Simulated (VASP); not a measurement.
# H4RuCl (F-43m) in VASP: a series of runs

H4RuCl is run at these levels: PBE; tasks: relaxation of cell and atoms, single point.

Everything below comes from runs of VASP 6.6.1. Logs are shortened: lines on timing, memory, paths and dates and some standing lists are left out, and cuts for length are marked.

## (1) The cell of the first run

The structure is cubic, space group F-43m (No. 216). Conventional cell: a = 5.705 Å, b = 5.705 Å, c = 5.705 Å, α = 90.00°, β = 90.00°, γ = 90.00°. Within 1.9 Å of H (site symmetry 3m) lie 3 H at 1.43 Å. Within 3.1 Å of Ru (site symmetry -43m) lie 12 H at 2.33 Å and 4 Cl at 2.47 Å. Within 3.2 Å of Cl (site symmetry -43m) lie 12 H at 2.45 Å and 4 Ru at 2.47 Å.

The cell was generated, and may not be a known phase.

## (2) Relaxation of cell and atoms, PBE

Input file INCAR:

```
SYSTEM = H4RuCl
PREC     = Accurate       ! precision mode
ENCUT    = 500            ! plane-wave cutoff, eV
EDIFF    = 1E-7           ! SCF threshold, eV
ISMEAR   = 0              ! smearing method
SIGMA    = 0.1            ! smearing width, eV
LREAL    = .FALSE.        ! projectors in reciprocal space
LASPH    = .TRUE.         ! aspherical terms in the spheres
NELM     = 120            ! most SCF steps
ALGO     = Normal         ! electronic algorithm
ISIF     = 3              ! what is computed and relaxed
LWAVE    = .FALSE.        ! write WAVECAR
LCHARG   = .FALSE.        ! write CHGCAR
GGA      = PE             ! functional
IBRION   = 2              ! ionic algorithm
NSW      = 100            ! ionic steps
EDIFFG   = -0.01          ! ionic threshold
GGA_COMPAT= .FALSE.      
NELMIN   = 4
```

Input file KPOINTS:

```
Automatic mesh
0
G
  12 12 12
  0 0 0
```

Input file POSCAR:

```
H4RuCl
1.0
    0.0000000000      2.8525257636      2.8525257636
    2.8525257636      0.0000000000      2.8525257636
    2.8525257636      2.8525257636      0.0000000000
H Ru Cl
4 1 1
Direct
    0.6612806665      0.6612806665      0.6612806665
    0.0161580005      0.6612806665      0.6612806665
    0.6612806665      0.0161580005      0.6612806665
    0.6612806665      0.6612806665      0.0161580005
    0.0000000000      0.0000000000      0.0000000000
    0.2500000000      0.2500000000      0.2500000000
```

Potentials or basis: VASP PAW PBE potentials, release 64 (H, Ru_pv, Cl).

Run with:

```
cat potpaw_PBE.64/H/POTCAR potpaw_PBE.64/Ru_pv/POTCAR potpaw_PBE.64/Cl/POTCAR > POTCAR
mpirun -np 1 vasp_std > vasp.out
```

OUTCAR:

```text
SYSTEM = H4RuCl
   PREC = Accurate
   ENCUT = 500
   EDIFF = 1E-7
   ISMEAR = 0
   LREAL = .FALSE.
   LASPH = .TRUE.
   NELM = 120
   ISIF = 3
   GGA = PE
   IBRION = 2
   NSW = 100
   EDIFFG = -0.01
   NELMIN = 4

 ion  position               nearest neighbor table
   1  0.661  0.661  0.661-
   2  0.016  0.661  0.661-
   3  0.661  0.016  0.661-
   4  0.661  0.661  0.016-
   5  0.000  0.000  0.000-   6 2.47   6 2.47   6 2.47   6 2.47
   6  0.250  0.250  0.250-   5 2.47   5 2.47   5 2.47   5 2.47

  LATTYP: Found a face centered cubic cell.
 ALAT       =     5.7050515272

  Lattice vectors:

 A1 = (   0.0000000000,   2.8525257636,   2.8525257636)
 A2 = (   2.8525257636,   0.0000000000,   2.8525257636)
 A3 = (   2.8525257636,   2.8525257636,   0.0000000000)

Analysis of symmetry for initial positions (statically):
=====================================================================
 Subroutine PRICEL returns:
 Original cell was already a primitive cell.

 Routine SETGRP: Setting up the symmetry group for a
 face centered cubic supercell.

 Subroutine GETGRP returns: Found 24 space group operations
 (whereof 24 operations were pure point group operations)
 out of a pool of 48 trial point group operations.

The static configuration has the point symmetry T_d .

Analysis of symmetry for dynamics (positions and initial velocities):
=====================================================================
 Subroutine PRICEL returns:
 Original cell was already a primitive cell.

 Routine SETGRP: Setting up the symmetry group for a
 face centered cubic supercell.

 Subroutine GETGRP returns: Found 24 space group operations
 (whereof 24 operations were pure point group operations)
 out of a pool of 48 trial point group operations.

The dynamic configuration has the point symmetry T_d .

 Subroutine INISYM returns: Found 24 space group operations
 (whereof 24 operations are pure point group operations),
 and found     1 'primitive' translations

----------------------------------------------------------------------------------------

                                     Primitive cell

  volume of cell :      46.4215

  direct lattice vectors                    reciprocal lattice vectors
     0.000000000  2.852525764  2.852525764    -0.175283255  0.175283255  0.175283255
     2.852525764  0.000000000  2.852525764     0.175283255 -0.175283255  0.175283255
     2.852525764  2.852525764  0.000000000     0.175283255  0.175283255 -0.175283255

  length of vectors
     4.034080622  4.034080622  4.034080622     0.303599503  0.303599503  0.303599503

  position of ions in fractional coordinates (direct lattice)
     0.661280666  0.661280666  0.661280666
     0.016158000  0.661280666  0.661280666
     0.661280666  0.016158000  0.661280666
     0.661280666  0.661280666  0.016158000
     0.000000000  0.000000000  0.000000000
     0.250000000  0.250000000  0.250000000

  ion indices of the primitive-cell ions
   primitive index   ion index
                 1           1
                 2           2
                 3           3
                 4           4
                 5           5
                 6           6

----------------------------------------------------------------------------------------

 KPOINTS: Automatic mesh

Automatic generation of k-mesh.
 Grid dimensions read from file:
 generate k-points for:   12   12   12

 Generating k-lattice:

  Cartesian coordinates                     Fractional coordinates (reciprocal lattice)
    -0.014606938  0.014606938  0.014606938     0.083333333  0.000000000  0.000000000
     0.014606938 -0.014606938  0.014606938     0.000000000  0.083333333  0.000000000
     0.014606938  0.014606938 -0.014606938     0.000000000  0.000000000  0.083333333

  Length of vectors
     0.025299959  0.025299959  0.025299959

  Shift w.r.t. Gamma in fractional coordinates (k-lattice)
     0.000000000  0.000000000  0.000000000

 Subroutine IBZKPT returns following result:
[... 38 lines left out ...]
   NGXF,Y,Z  is equivalent  to a cutoff of  24.73, 24.73, 24.73 a.u.
 SYSTEM =  H4RuCl
   PREC   = accura    normal or accurate (medium, high low for compatibility)
   ISTART =      0    job   : 0-new  1-cont  2-samecut
   ICHARG =      2    charge: 1-file 2-atom 10-const
   ISPIN  =      1    spin polarized calculation?
   LNONCOLLINEAR =      F non collinear calculations
   LSORBIT =      F    spin-orbit coupling
   LASPH  =      T    aspherical Exc in radial PAW
   ENCUT  =  500.0 eV  36.75 Ry    6.06 a.u.   7.36  7.36  7.36*2*pi/ulx,y,z
   NELM   =    120;   NELMIN=  4; NELMDL= -5     # of ELM steps
   EDIFF  = 0.1E-06   stopping-criterion for ELM
   LREAL  =      F    real-space projection
   EDIFFG = -.1E-01   stopping-criterion for IOM
   NSW    =    100    number of steps for IOM
   IBRION =      2    ionic relax: 0-MD 1-quasi-New 2-CG
   NFREE  =      1    steps in history (QN), initial steepest desc. (CG)
   ISIF   =      3    stress and relaxation
   ISYM   =      2    0-nonsym 1-usesym 2-fastsym
   POTIM  = 0.5000    time-step for ionic-motion
   TEBEG  =    0.0;   TEEND  =   0.0 temperature during run
   PSTRESS=    0.0 pullay stress
   NELECT =      25.0000    total number of electrons
   NUPDOWN=      -1.0000    fix difference up-down
   EMIN   =  10.00;   EMAX   =-10.00  energy-range for DOS
   EFERMI =   0.00;   METHOD = LEGACY
   ISMEAR =     0;   SIGMA  =   0.10  broadening in eV -4-tet -1-fermi 0-gaus
   EFERMI_NEDOS =   21; number of points for ismear=-14 and -15
   IALGO  =     38    algorithm
   IMIX   =      4    mixing-type and parameters
     AMIX     =   0.40;   BMIX     =  1.00
     AMIX_MAG =   1.60;   BMIX_MAG =  1.00
  volume/ion in A,a.u.               =       7.74        52.21
  Fermi-wavevector in a.u.,A,eV,Ry     =   1.331932  2.516986 24.137304  1.774042
  Thomas-Fermi vector in A             =   2.460905
   LORBIT       =      0    0 simple, 1 ext, 2 COOP (PROOUT), +10 PAW based schemes
   GGA     = PE    functional components
   LHFCALC =     F    Hartree Fock is set to
   AEXX    =    0.0000 exact exchange contribution
   IVDW    =     0    specifies the selected vdW correction
   LEPSILON=     F    determine dielectric tensor
   LRPA    =     F    only Hartree local field effects (RPA)
 conjugate gradient relaxation of ions
 non-spin polarized calculation
 Gauss-broadening in eV      SIGMA  =   0.10
  energy-cutoff  :      500.00
  volume of cell :       46.42
 maximum number of plane-waves:      1243
 NGX is ok and might be reduce to    30
   NGX = 15   NGY = 15   NGZ = 15

--------------------------------------- Ionic step        1  -------------------------------------------

 number of electron      25.0000003 magnetization

 Free energy of the ion-electron system (eV)
  ---------------------------------------------------
  ext. energy  EPLUGINS =         0.00000000
  ---------------------------------------------------
  free energy    TOTEN  =       -17.81378113 eV

  energy without entropy =      -17.79543674  energy(sigma->0) =      -17.80460893

------------------------ aborting loop because EDIFF is reached ----------------------------------------

  FORCE on cell =-STRESS in cart. coord.  units (eV):
  Direction    XX          YY          ZZ          XY          YZ          ZX
  --------------------------------------------------------------------------------------
  -------------------------------------------------------------------------------------
  Total       -0.0957419     -0.0957419     -0.0957419      0.0000000     -0.0000000     -0.0000000
  in kB       -3.3044103     -3.3044103     -3.3044103      0.0000000     -0.0000000     -0.0000000
  external PRESSURE =      -3.3044103 kB  Pullay stress =       0.0000000 kB

 VOLUME and BASIS-vectors are now :
 -----------------------------------------------------------------------------
  energy-cutoff  :      500.00
  volume of cell :       46.42
      direct lattice vectors                 reciprocal lattice vectors
     0.000000000  2.852525764  2.852525764    -0.175283255  0.175283255  0.175283255
     2.852525764  0.000000000  2.852525764     0.175283255 -0.175283255  0.175283255
     2.852525764  2.852525764  0.000000000     0.175283255  0.175283255 -0.175283255

 POSITION                                       TOTAL-FORCE (eV/Angst)
 -----------------------------------------------------------------------------------
      3.77264      3.77264      3.77264         0.001930      0.001930      0.001930
      3.77264      1.93241      1.93241         0.001930     -0.001930     -0.001930
      1.93241      3.77264      1.93241        -0.001930      0.001930     -0.001930
      1.93241      1.93241      3.77264        -0.001930     -0.001930      0.001930
      0.00000      0.00000      0.00000        -0.000000     -0.000000     -0.000000
      1.42626      1.42626      1.42626        -0.000000     -0.000000     -0.000000
 -----------------------------------------------------------------------------------
    total drift:                                0.000000      0.000000      0.000000

  FREE ENERGIE OF THE ION-ELECTRON SYSTEM (eV)
  ---------------------------------------------------
  free  energy   TOTEN  =       -17.8137811255 eV

  energy  without entropy=      -17.7954367407  energy(sigma->0) =      -17.80460893

--------------------------------------- Ionic step        2  -------------------------------------------

 number of electron      25.0000003 magnetization

 Free energy of the ion-electron system (eV)
  ---------------------------------------------------
  ext. energy  EPLUGINS =         0.00000000
  ---------------------------------------------------
  free energy    TOTEN  =       -17.81391514 eV

  energy without entropy =      -17.79561820  energy(sigma->0) =      -17.80476667

 E-fermi :   6.6903     XC(G=0): -11.4011

 val. band max:        6.6896535544   @ k =   0.5000   0.3333   0.0000
 cond. band min:       6.7149480986   @ k =  -0.3333   0.3333   0.0833
 fundamental gap:      0.0252945442
 Fermi energy:         6.6902522472

 k-point     1 :       0.0000    0.0000    0.0000
  band No.  band energies     occupation
      1     -35.7890      2.00000
      2     -35.7890      2.00000
      3     -35.7890      2.00000
      4     -11.2748      2.00000
      5      -2.2807      2.00000
      6       0.0152      2.00000
[... 433 lines left out ...]
      3     -35.7920      2.00000
      4     -10.7136      2.00000
      5      -3.6152      2.00000
      6      -0.1765      2.00000
[... 8 lines left out ...]
     15       9.1845      0.00000
     16       9.3916      0.00000

 [... further k-points ...]

------------------------ aborting loop because EDIFF is reached ----------------------------------------

  FORCE on cell =-STRESS in cart. coord.  units (eV):
  Direction    XX          YY          ZZ          XY          YZ          ZX
  --------------------------------------------------------------------------------------
  -------------------------------------------------------------------------------------
  Total       -0.0199712     -0.0199712     -0.0199712      0.0000000      0.0000000      0.0000000
  in kB       -0.6908758     -0.6908758     -0.6908758      0.0000000      0.0000000      0.0000000
  external PRESSURE =      -0.6908758 kB  Pullay stress =       0.0000000 kB

 VOLUME and BASIS-vectors are now :
 -----------------------------------------------------------------------------
  energy-cutoff  :      500.00
  volume of cell :       46.31
      direct lattice vectors                 reciprocal lattice vectors
     0.000000000  2.850329868  2.850329868    -0.175418293  0.175418293  0.175418293
     2.850329868  0.000000000  2.850329868     0.175418293 -0.175418293  0.175418293
     2.850329868  2.850329868 -0.000000000     0.175418293  0.175418293 -0.175418293

 POSITION                                       TOTAL-FORCE (eV/Angst)
 -----------------------------------------------------------------------------------
      3.76983      3.76983      3.76983        -0.000551     -0.000551     -0.000551
      3.76983      1.93083      1.93083        -0.000551      0.000551      0.000551
      1.93083      3.76983      1.93083         0.000551     -0.000551      0.000551
      1.93083      1.93083      3.76983         0.000551      0.000551     -0.000551
      5.70066      5.70066      5.70066        -0.000000     -0.000000     -0.000000
      1.42516      1.42516      1.42516        -0.000000     -0.000000     -0.000000
 -----------------------------------------------------------------------------------
    total drift:                                0.000000      0.000000      0.000000

  FREE ENERGIE OF THE ION-ELECTRON SYSTEM (eV)
  ---------------------------------------------------
  free  energy   TOTEN  =       -17.8139151388 eV

  energy  without entropy=      -17.7956182037  energy(sigma->0) =      -17.80476667

 reached required accuracy - stopping structural energy minimisation
```

Wall time 67 s (1 thread of Intel Xeon (Emerald Rapids), shared host); peak memory 0.21 GiB.

What came out:

```yaml
Free_energy: -17.8139 eV
Relaxed_volume: 7.72 Å³/atom
Relaxed_cell: a = 4.031 Å, b = 4.031 Å, c = 4.031 Å, α = 60.00°, β = 60.00°, γ = 60.00°
Space_group_after_relaxing_to_0.1_Å: F-43m (No. 216)
Energy_gained_by_relaxing: 0.0 meV/atom
Ionic_steps: 2
Pressure_after_relaxing: -0.1 GPa
Band_gap_on_the_k_mesh: zero (an odd number of electrons rules out a gap without spin polarisation)
```

The path:
```tsv
step	energy change (eV)	largest force (eV/Å)	pressure (GPa)	volume (Å³)
1	0.0000	0.0033	-0.33	46.42
2	-0.0001	0.0010	-0.07	46.31
```

Final structure:
```yaml
crystal:
  lattice:
    - [0.00000, 2.85033, 2.85033]
    - [2.85033, 0.00000, 2.85033]
    - [2.85033, 2.85033, 0.00000]
  atoms:
    - { symbol: H, position: [0.66130, 0.66130, 0.66130] }
    - { symbol: H, position: [0.01611, 0.66130, 0.66130] }
    - { symbol: H, position: [0.66130, 0.01611, 0.66130] }
    - { symbol: H, position: [0.66130, 0.66130, 0.01611] }
    - { symbol: Ru, position: [0.00000, 0.00000, 0.00000] }
    - { symbol: Cl, position: [0.25000, 0.25000, 0.25000] }
```

Caveat: an odd number of electrons without spin polarisation forces a metal; a magnetic or distorted state may lie lower.

[end of part 1 of 2]

The gap in the log of VASP goes by the Fermi energy; the results here count the filled bands.